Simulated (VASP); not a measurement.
# Ga17N18 (a cell with a defect) in VASP: a series of runs, part 2 of 2

VASP 6.6.1. The steps go on from the part before.

## Step 3: Single point, PBE, collinear spin

INCAR

```
PREC = Accurate
ENCUT = 520
EDIFF = 1E-7
ISMEAR = 0
SIGMA = 0.02
LREAL = Auto
LASPH = True
NELM = 150
ALGO = Normal
ISIF = 2
LWAVE = False
LCHARG = False
ISPIN = 2
MAGMOM = 0 0 0 0 0 0 0 0 0 0 0 0 0 0 0 0 0 0.5 0 0 0 0 0 0 0 0 0.5 0 0.5 0.5 0 0 0 0 0
LORBIT = 11
GGA = PE
NELECT = 312.0
NBANDS = 182
LUSENCCL = False
```

KPOINTS

```
Automatic mesh
0
Gamma
  2 2 2
  0.5 0.5 0.5
```

POSCAR

```
Ga17N18
1.0
    4.8275357019      2.7871790370      5.2431089459
   -4.8275357019      2.7871790370      5.2431089459
    0.0000000001     -5.5743580740      5.2431089459
Ga N
17 18
Direct
    0.3896024635      0.7193248315      0.3912692608
    0.7195817112      0.0577813637      0.7228321319
    0.3895935816      0.0578154221      0.0527890784
    0.7195554176      0.3893383693      0.3913006295
    0.0580774351      0.7193024892      0.7228273163
    0.7207607241      0.7205041733      0.0539895429
    0.0549973187      0.0547420573      0.3882343685
    0.0580344829      0.3893436815      0.0528227304
    0.4432586927      0.7760282995      0.7764875117
    0.4447153126      0.1119824509      0.4454703766
    0.7762935223      0.4429956692      0.7764891250
    0.4432565554      0.4429988453      0.1095105749
    0.7779793376      0.7777111686      0.4451573485
    0.1122450674      0.1119917782      0.7779518160
    0.7779713092      0.1116638948      0.1112055549
    0.1122496894      0.4444616736      0.4454730989
    0.1119244781      0.7777210580      0.1112018247
    0.5267935043      0.5265317861      0.8600184367
    0.5143518339      0.8469661775      0.5138160813
    0.8472285254      0.1803267276      0.8475820919
    0.5143537947      0.1803309450      0.1804538329
    0.8472258524      0.5140902771      0.5138189373
    0.1805887056      0.8469658375      0.8475861412
    0.8475611785      0.8473033050      0.1807942931
    0.1807255526      0.1804626270      0.5139491827
    0.1805866844      0.5140911320      0.1804562631
    0.2229393918      0.5860514691      0.5561615274
    0.2376272234      0.9029961521      0.2364875561
    0.5863273375      0.2226535915      0.5561577726
    0.2229335460      0.2226813984      0.9195392653
    0.5699968797      0.5697394056      0.2377560280
    0.9032621117      0.9029914990      0.5708556318
    0.5700061762      0.9042604987      0.9032314020
    0.9032600013      0.2373651678      0.2364814971
    0.9045264033      0.5697360501      0.9032350975
```

Potentials or basis: VASP PAW PBE potentials, release 64 (Ga_d, N).

Run with:

```bash
> cat potpaw_PBE.64/Ga_d/POTCAR potpaw_PBE.64/N/POTCAR > POTCAR
> mpirun -np 1 vasp_std > vasp.out
```

Wall time 8.2 min (1 × NVIDIA H100 80GB with 1 thread of AMD EPYC 7R13 (Zen 3), shared host); peak memory 1.7 GiB.

The run converged. Its results:

```yaml
Free_energy: -204.3210 eV
Largest_force: 0.027 eV/Å
Net_moment: 2.00 μB per cell
Site_moments: Ga +0.00, -0.00 (each value once); N +0.28, +0.01, +0.00, +0.02, +0.06, +0.03 (each value once) μB
Valence_electrons_inside_the_program's_atomic_spheres: Ga 11.87, 11.81, 11.85, 11.82 (each value once); N 3.69, 3.73, 3.72 (each value once)
```

Forces in eV/Å, atoms in the order of the input:
```
Ga   0.010 -0.019 -0.003
Ga  -0.019  0.002 -0.004
Ga  -0.009  0.015 -0.003
Ga  -0.007 -0.015 -0.003
Ga   0.018 -0.001 -0.003
Ga   0.002  0.000  0.008
Ga   0.001  0.001  0.002
Ga   0.012  0.018 -0.004
Ga   0.015 -0.008 -0.016
Ga   0.002  0.001  0.027
Ga  -0.014 -0.008 -0.015
Ga  -0.001  0.015 -0.015
Ga   0.000  0.000 -0.002
Ga  -0.001 -0.002  0.026
Ga   0.000  0.000  0.000
Ga  -0.002  0.000  0.026
Ga   0.000  0.000 -0.002
N    0.000  0.000  0.021
N   -0.005 -0.003 -0.006
N    0.000  0.005 -0.006
N   -0.005 -0.003 -0.006
N    0.005 -0.003 -0.006
N    0.000  0.006 -0.006
N    0.000  0.000 -0.004
N    0.000  0.000 -0.008
N    0.004 -0.002 -0.005
N   -0.015  0.010 -0.012
N    0.002  0.002  0.006
N    0.015  0.008 -0.013
N   -0.002 -0.019 -0.012
N    0.000 -0.005  0.009
N    0.001 -0.003  0.006
N   -0.006  0.003  0.009
N   -0.004  0.000  0.006
N    0.004  0.004  0.009
```

Levels at points of the mesh, in eV from the Fermi level:
Spin up:
```csv
k point,band 153,band 154,band 155,band 156,band 157,band 158,band 159,band 160,band 161,band 162
"(0.25, 0.25, 0.25)",-0.97,-0.88,-0.88,-0.43,-0.43,2.60,3.88,4.13,4.13,4.16
```
Spin down:
```csv
k point,band 152,band 153,band 154,band 155,band 156,band 157,band 158,band 159
"(0.25, 0.25, 0.25)",-1.09,-0.73,-0.73,-0.12,0.32,0.32,2.67,3.92
```

Caveat: the cell carries a net charge on a neutralising background, which shifts energy and pressure; the cell is charged against a uniform background, so pressure and absolute levels hang on convention.

## Step 4: Single point, PBE, collinear spin

INCAR

```
ALGO = Normal
EDIFF = 1E-7
ENCUT = 520
GGA = PE
ISIF = 2
ISMEAR = 0
ISPIN = 2
LASPH = T
LCHARG = F
LORBIT = 11
LREAL = Auto
LUSENCCL = F
LWAVE = F
MAGMOM = 0 0 0 0 0 0 0 0 0 0 0 0 0 0 0 0 0 0.5 0 0 0 0 0 0 0 0 0.5 0 0.5 0.5 0 0 0 0 0
NBANDS = 182
NELECT = 314.0
NELM = 150
PREC = Accurate
SIGMA = 0.02
```

KPOINTS is that of step 3.

POSCAR

```
Ga17N18
1.0
    4.8275357019      2.7871790370      5.2431089459
   -4.8275357019      2.7871790370      5.2431089459
    0.0000000001     -5.5743580740      5.2431089459
Ga N
17 18
Direct
    0.3858388257      0.7163495191      0.3950466065
    0.7166724421      0.0615202420      0.7190503983
    0.3858460424      0.0615086066      0.0498774400
    0.7166655707      0.3855252588      0.3950488443
    0.0618461299      0.7163372158      0.7190449087
    0.7192993956      0.7189707539      0.0525016291
    0.0542853030      0.0539615918      0.3874916143
    0.0618440097      0.3855138009      0.0498708669
    0.4455991698      0.7721426987      0.7787954833
    0.4467920517      0.1139794252      0.4474927426
    0.7724615695      0.4452741062      0.7788015419
    0.4455906649      0.4452780958      0.1056690643
    0.7776340390      0.7773320246      0.4467675805
    0.1142966030      0.1139615290      0.7800033599
    0.7776442519      0.1132459262      0.1108413763
    0.1142719463      0.4464795865      0.4474943084
    0.1135628753      0.7773153431      0.1108397178
    0.5270181151      0.5266996017      0.8602263280
    0.5135487591      0.8464714641      0.5145165951
    0.8467875597      0.1809971681      0.8467560875
    0.5135540400      0.1809948168      0.1799847594
    0.8467705561      0.5132412786      0.5145204358
    0.1813164332      0.8464553523      0.8467520089
    0.8476586229      0.8473372305      0.1808605387
    0.1795516036      0.1792383601      0.5127620767
    0.1813106672      0.5132300806      0.1799885734
    0.2245149917      0.5822411363      0.5577128431
    0.2394469336      0.9024181825      0.2359473341
    0.5825741515      0.2241875836      0.5577194938
    0.2245211197      0.2241843047      0.9157739118
    0.5705491253      0.5702305095      0.2403514248
    0.9027439922      0.9024179997      0.5726552779
    0.5705569722      0.9068208625      0.9037543869
    0.9027442355      0.2391287351      0.2359482543
    0.9071481804      0.5702266769      0.9037548604
```

Run with:

```bash
> cat potpaw_PBE.64/Ga_d/POTCAR potpaw_PBE.64/N/POTCAR > POTCAR
> mpirun -np 1 vasp_std > vasp.out
```

It took 8.1 min on 1 × NVIDIA H100 80GB with 1 thread of AMD EPYC 7R13 (Zen 3), shared host; peak memory 1.7 GiB.

It converged, with:

- Free energy: -193.8809 eV
- Largest force: 0.032 eV/Å
- Net moment: 0.00 μB per cell
- Valence electrons inside the program's atomic spheres: Ga 11.91, 11.83, 11.84, 11.89, 11.88 (each value once); N 3.76, 3.74, 3.73, 3.75 (each value once)

Forces on the atoms (eV/Å):
```
Ga   0.006 -0.030 -0.009
Ga  -0.028  0.011 -0.009
Ga  -0.024  0.019 -0.009
Ga  -0.004 -0.030 -0.010
Ga   0.028  0.011 -0.009
Ga   0.000  0.000 -0.006
Ga   0.001  0.000  0.004
Ga   0.023  0.019 -0.009
Ga   0.022 -0.013 -0.010
Ga   0.000 -0.001  0.025
Ga  -0.023 -0.012 -0.009
Ga  -0.001  0.025 -0.010
Ga   0.001  0.000  0.000
Ga   0.000  0.001  0.024
Ga   0.000  0.000  0.001
Ga   0.001  0.000  0.025
Ga   0.000 -0.001  0.000
N    0.000  0.000  0.008
N   -0.002  0.001 -0.003
N    0.002  0.000 -0.003
N    0.001 -0.002 -0.003
N    0.001  0.002 -0.003
N   -0.002  0.000 -0.002
N    0.000  0.000 -0.003
N    0.000  0.000 -0.012
N   -0.001 -0.002 -0.003
N   -0.007  0.004 -0.002
N    0.005  0.003  0.003
N    0.007  0.004 -0.001
N    0.000 -0.008 -0.001
N    0.000  0.000  0.009
N    0.000 -0.006  0.003
N    0.000  0.000  0.009
N   -0.005  0.003  0.003
N    0.000  0.000  0.009
```

Levels at points of the mesh, in eV from the Fermi level:
Spin up:
```csv
k point,band 153,band 154,band 155,band 156,band 157,band 158,band 159,band 160,band 161,band 162
"(0.25, 0.25, 0.25)",-1.28,-1.28,-0.64,-0.16,-0.16,2.04,3.26,3.50,3.50,3.53
```
Spin down:
```tsv
k point	band 154	band 155	band 156	band 157	band 158	band 159	band 160	band 161
(0.25, 0.25, 0.25)	-1.28	-0.64	-0.16	-0.16	2.04	3.26	3.50	3.50
```

Caveat: the cell carries a net charge on a neutralising background, which shifts energy and pressure; the cell is charged against a uniform background, so pressure and absolute levels hang on convention.
